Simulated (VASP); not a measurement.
# Cr (Im-3m) in VASP: notebook

The runs below take Cr through single point, with r2SCAN.

All numbers are computed with VASP 6.6.1; they aren't measurements. Logs are shortened: lines on timing, memory, paths and dates and some standing lists are left out, and cuts for length are marked.

## Step 1: The cell of the first run

The structure is cubic, space group Im-3m (No. 229). The conventional cell has a = 2.830 Å, b = 2.830 Å, c = 2.830 Å, α = 90.00°, β = 90.00°, γ = 90.00°. Within 3.2 Å of Cr (site symmetry m-3m) lie 14 Cr at 2.45 to 2.83 Å.

## Step 2: Single point, r2SCAN

POSCAR

```
Cr
1.0
   -1.4149597590      1.4149597590      1.4149597590
    1.4149597590     -1.4149597590      1.4149597590
    1.4149597590      1.4149597590     -1.4149597590
Cr
1
Direct
    0.0000000000      0.0000000000      0.0000000000
```

INCAR.step1

```
PREC = Accurate
ENCUT = 550
ISMEAR = 1
SIGMA = 0.01
LREAL = False
LASPH = True
NELM = 120
NBANDS = 12
GGA = PE
ALGO = Normal
EDIFF = 1E-5
LWAVE = True
LCHARG = False
GGA_COMPAT = False
```

INCAR.step2

```
PREC = Accurate
ENCUT = 550
EDIFF = 1E-6
ISMEAR = 1
SIGMA = 0.01
LREAL = False
LASPH = True
NELM = 120
ALGO = Normal
ISIF = 2
LWAVE = False
LCHARG = True
METAGGA = R2SCAN
LMIXTAU = True
LELF = True
LVHAR = True
NBANDS = 12
ISTART = 1
GGA_COMPAT = False
```

KPOINTS

```
regular mesh
0
Gamma
  15 15 15
```

Potentials or basis: VASP PAW PBE potentials, release 64 (Cr_pv).

Started as:

```console
$ cat potpaw_PBE.64/Cr_pv/POTCAR > POTCAR
$ cp INCAR.step1 INCAR
$ mpirun -np 1 vasp_std > vasp.out
$ cp INCAR.step2 INCAR
$ mpirun -np 1 vasp_std > vasp.out
```

OUTCAR:

```text
PREC = Accurate
   ENCUT = 550
   EDIFF = 1E-6
   ISMEAR = 1
   LREAL = False
   LASPH = True
   NELM = 120
   ISIF = 2
   METAGGA = R2SCAN
   ISTART = 1

 ion  position               nearest neighbor table
   1  0.000  0.000  0.000-

  LATTYP: Found a body centered cubic cell.
 ALAT       =     2.8299195180

  Lattice vectors:

 A1 = (  -1.4149597590,   1.4149597590,   1.4149597590)
 A2 = (   1.4149597590,  -1.4149597590,   1.4149597590)
 A3 = (   1.4149597590,   1.4149597590,  -1.4149597590)

Analysis of symmetry for initial positions (statically):
=====================================================================
 Subroutine PRICEL returns:
 Original cell was already a primitive cell.

 Routine SETGRP: Setting up the symmetry group for a
 body centered cubic supercell.

 Subroutine GETGRP returns: Found 48 space group operations
 (whereof 48 operations were pure point group operations)
 out of a pool of 48 trial point group operations.

The static configuration has the point symmetry O_h .

Analysis of symmetry for dynamics (positions and initial velocities):
=====================================================================
 Subroutine PRICEL returns:
 Original cell was already a primitive cell.

 Routine SETGRP: Setting up the symmetry group for a
 body centered cubic supercell.

 Subroutine GETGRP returns: Found 48 space group operations
 (whereof 48 operations were pure point group operations)
 out of a pool of 48 trial point group operations.

The dynamic configuration has the point symmetry O_h .

 Subroutine INISYM returns: Found 48 space group operations
 (whereof 48 operations are pure point group operations),
 and found     1 'primitive' translations

----------------------------------------------------------------------------------------

                                     Primitive cell

  volume of cell :      11.3316

  direct lattice vectors                    reciprocal lattice vectors
    -1.414959759  1.414959759  1.414959759     0.000000000  0.353366940  0.353366940
     1.414959759 -1.414959759  1.414959759     0.353366940  0.000000000  0.353366940
     1.414959759  1.414959759 -1.414959759     0.353366940  0.353366940  0.000000000

  length of vectors
     2.450782193  2.450782193  2.450782193     0.499736319  0.499736319  0.499736319

  position of ions in fractional coordinates (direct lattice)
[... 76 lines left out ...]
   NELM   =    120;   NELMIN=  2; NELMDL=  0     # of ELM steps
   EDIFF  = 0.1E-05   stopping-criterion for ELM
   LREAL  =      F    real-space projection
   EDIFFG = 0.1E-04   stopping-criterion for IOM
   NSW    =      0    number of steps for IOM
   IBRION =     -1    ionic relax: 0-MD 1-quasi-New 2-CG
   NFREE  =      0    steps in history (QN), initial steepest desc. (CG)
   ISIF   =      2    stress and relaxation
   ISYM   =      2    0-nonsym 1-usesym 2-fastsym
   POTIM  = 0.5000    time-step for ionic-motion
   TEBEG  =    0.0;   TEEND  =   0.0 temperature during run
   PSTRESS=    0.0 pullay stress
   NELECT =      12.0000    total number of electrons
   NUPDOWN=      -1.0000    fix difference up-down
   EMIN   =  10.00;   EMAX   =-10.00  energy-range for DOS
   EFERMI =   0.00;   METHOD = LEGACY
   ISMEAR =     1;   SIGMA  =   0.01  broadening in eV -4-tet -1-fermi 0-gaus
   EFERMI_NEDOS =   21; number of points for ismear=-14 and -15
   IALGO  =     38    algorithm
   IMIX   =      4    mixing-type and parameters
     AMIX     =   0.40;   BMIX     =  1.00
     AMIX_MAG =   1.60;   BMIX_MAG =  1.00
  volume/ion in A,a.u.               =      11.33        76.47
  Fermi-wavevector in a.u.,A,eV,Ry     =   1.668673  3.153334 37.884995  2.784469
  Thomas-Fermi vector in A             =   2.754479
   LORBIT       =      0    0 simple, 1 ext, 2 COOP (PROOUT), +10 PAW based schemes
   METAGGA = R2SCAN    functional components
   LHFCALC =     F    Hartree Fock is set to
   AEXX    =    0.0000 exact exchange contribution
   IVDW    =     0    specifies the selected vdW correction
   LEPSILON=     F    determine dielectric tensor
   LRPA    =     F    only Hartree local field effects (RPA)
 non-spin polarized calculation
 Methfessel and Paxton  Order N= 1 SIGMA  =   0.01
  energy-cutoff  :      550.00
  volume of cell :       11.33
 maximum number of plane-waves:       350
   NGX =  9   NGY =  9   NGZ =  9

 number of electron      12.0000002 magnetization

 Free energy of the ion-electron system (eV)
  ---------------------------------------------------
  ext. energy  EPLUGINS =         0.00000000
  ---------------------------------------------------
  free energy    TOTEN  =       -14.79911337 eV

  energy without entropy =      -14.79909147  energy(sigma->0) =      -14.79910607

 E-fermi :  11.1766     XC(G=0): -15.1119

 val. band max:       11.1748628650   @ k =   0.0667   0.0667   0.0667
 cond. band min:      11.1821743462   @ k =   0.4000   0.0667  -0.0000
 fundamental gap:      0.0073114812
 Fermi energy:        11.1766353962

 k-point     1 :       0.0000    0.0000    0.0000
  band No.  band energies     occupation
      1     -33.1158      2.00000
      2     -33.1158      2.00000
      3     -33.1157      2.00000
      4       2.7028      2.00000
      5      10.2050      2.00000
      6      10.2050      2.00000
      7      10.2050      2.00000
      8      12.6296      0.00000
      9      12.6296      0.00000
     10      14.4080      0.00000
     11      34.4421      0.00000
     12      34.4421      0.00000
[... 331 lines left out ...]
 k-point    24 :       0.4000    0.2000    0.0000
  band No.  band energies     occupation
      1     -34.0063      2.00000
      2     -33.5778      2.00000
      3     -33.2166      2.00000
      4       7.3768      2.00000
      5       8.6398      2.00000
      6       9.9517      2.00000
      7      12.4874      0.00000
      8      13.1606      0.00000
      9      14.3341      0.00000
     10      17.1684      0.00000
     11      21.6397      0.00000
     12      25.8595      0.00000

 [... further k-points ...]
[... 5 lines left out ...]
  --------------------------------------------------------------------------------------
  -------------------------------------------------------------------------------------
  Total        0.0314670      0.0314670      0.0314670     -0.0000000      0.0000000     -0.0000000
  in kB        4.4491142      4.4491142      4.4491142     -0.0000000      0.0000000     -0.0000000
  external PRESSURE =       4.4491142 kB  Pullay stress =       0.0000000 kB

 VOLUME and BASIS-vectors are now :
 -----------------------------------------------------------------------------
  energy-cutoff  :      550.00
  volume of cell :       11.33
      direct lattice vectors                 reciprocal lattice vectors
    -1.414959759  1.414959759  1.414959759     0.000000000  0.353366940  0.353366940
     1.414959759 -1.414959759  1.414959759     0.353366940  0.000000000  0.353366940
     1.414959759  1.414959759 -1.414959759     0.353366940  0.353366940  0.000000000

 POSITION                                       TOTAL-FORCE (eV/Angst)
 -----------------------------------------------------------------------------------
      0.00000      0.00000      0.00000         0.000000      0.000000      0.000000
 -----------------------------------------------------------------------------------
    total drift:                                0.000000     -0.000000      0.000000

  FREE ENERGIE OF THE ION-ELECTRON SYSTEM (eV)
  ---------------------------------------------------
  free  energy   TOTEN  =       -14.7991133678 eV

  energy  without entropy=      -14.7990914734  energy(sigma->0) =      -14.79910607
```

Run time: 31 s. Hardware: 1 thread of Intel Xeon 6975P-C (Granite Rapids), shared host; peak memory 0.13 GiB.

What came out:

```
Free energy            : -14.7991 eV
Pressure               : 0.4 GPa
Band gap on the k mesh : zero (band 6 reaches 13.62 eV, above the bottom of band 7 at 10.21 eV)
```

Caveat: the PAW data sets were made with another functional, which shifts forces and pressure a little; the run has no spin polarisation. Spin polarisation is off, so any magnetic state and its effect on volume and gap are missing.

## Step 3: Single point, r2SCAN

POSCAR is that of step 2.

INCAR.step1

```
PREC = Accurate
ENCUT = 550
ISMEAR = 1
SIGMA = 0.03
LREAL = F
LASPH = T
NELM = 120
NBANDS = 12
GGA = PE
ALGO = Normal
EDIFF = 1E-5
LWAVE = T
LCHARG = F
GGA_COMPAT = F
```

INCAR.step2

```
PREC = Accurate
ENCUT = 550
EDIFF = 1E-6
ISMEAR = 1
SIGMA = 0.03
LREAL = F
LASPH = T
NELM = 120
ALGO = Normal
ISIF = 2
LWAVE = F
LCHARG = F
METAGGA = R2SCAN
LMIXTAU = T
NBANDS = 12
ISTART = 1
GGA_COMPAT = F
```

KPOINTS

```
Automatic mesh
0
Gamma
  15 15 15
```

Potentials or basis: VASP PAW PBE potentials, release 64 (Cr_pv).

Started as:

```console
$ cat potpaw_PBE.64/Cr_pv/POTCAR > POTCAR
$ cp INCAR.step1 INCAR
$ mpirun -np 1 vasp_std > vasp.out
$ cp INCAR.step2 INCAR
$ mpirun -np 1 vasp_std > vasp.out
```

Run time: 31 s. Hardware: 1 thread of Intel Xeon 6975P-C (Granite Rapids), shared host; peak memory 0.14 GiB.

The run converged. Its results:

```
Free energy            : -14.7991 eV
Pressure               : 0.5 GPa
Band gap on the k mesh : zero (band 6 reaches 13.62 eV, above the bottom of band 7 at 10.20 eV)
```

Levels at points of the mesh, in eV from the Fermi level:
```
           k point  band 3  band 4  band 5  band 6  band 7  band 8  band 9  band 10
(0.00, 0.00, 0.00)  -44.28   -8.46   -0.96   -0.96   -0.96    1.46    1.46     3.24
```

Caveat: the PAW data sets were made with another functional, which shifts forces and pressure a little; the run has no spin polarisation. Spin polarisation is off, so any magnetic state and its effect on volume and gap are missing.
